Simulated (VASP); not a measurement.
In3Sb2As:

```
In Sb As
1.0
    -3.27867    3.27867    4.51501
     3.27867   -3.27867    4.51501
     3.27867    3.27867   -4.51501
In Sb As
3 2 1
Direct
  0.50000 0.00000 0.50000
  0.00000 0.50000 0.50000
  0.50000 0.50000 0.00000
  0.75000 0.25000 0.50000
  0.25000 0.75000 0.50000
  0.00000 0.00000 0.00000
```

The cell was generated, and may not be a known phase.

| Quantity | Value |
| --- | --- |
| Program | VASP 6.6.1 |
| Task | relaxation of cell and atoms |
| Functional | PBE |
| Potentials or basis | VASP PAW PBE potentials, release 64 (In_d, Sb, As) |
| Cutoff | 600 eV |
| k mesh | 4 × 4 × 4 |
| Occupations | gaussian, width 0.2 eV |
| Spin | no spin polarisation |

At the start: pressure 16.7 GPa; volume 32.36 Å³/atom.

Q: Where does the relaxation end?

A: Over 10 steps the energy falls by 1197.2 meV/atom and the volume is 31.49 Å³/atom (-2.7 %); space group I4/mmm (No. 139, to 0.1 Å) before and after.

The path:
| step | energy change (eV) | largest force (eV/Å) | pressure (GPa) | volume (Å³) |
| --- | --- | --- | --- | --- |
| 1 | 0.0000 | 0.0000 | 16.66 | 194.14 |
| 2 | -4.7669 | 0.0000 | -5.43 | 283.84 |
| 3 | -5.9964 | 0.0000 | -3.24 | 239.03 |
| 4 | -6.6692 | 0.0000 | -2.61 | 216.49 |
| 5 | -5.7315 | 0.0000 | 13.87 | 154.81 |
| 6 | -7.0213 | 0.0000 | -1.36 | 200.81 |
| 7 | -7.1431 | 0.0000 | 1.53 | 182.90 |
| 8 | -7.1532 | 0.0000 | 0.60 | 187.30 |
| 9 | -7.1538 | 0.0000 | 0.79 | 186.32 |
| 10 | -7.1831 | 0.0000 | 0.14 | 188.91 |

Final structure:
```xyz
6
Lattice="-2.8267 2.8267 5.9107 2.8267 -2.8267 5.9107 2.8267 2.8267 -5.9107" Properties=species:S:1:pos:R:3 pbc="T T T"
In    0.0000    2.8267    0.0000
In    2.8267    0.0000    0.0000
In    0.0000    0.0000    5.9107
Sb    0.0000    2.8267    2.9553
Sb    2.8267    0.0000    2.9553
As    0.0000    0.0000    0.0000
```

Cost: the PBE cell relaxation behind this (6 atoms in its input) took 14 min (wall time) on one MPI rank of Intel Xeon Platinum 8488C (Sapphire Rapids). The command was `mpirun -np 1 vasp_std > vasp.out`. The host was shared with other jobs.
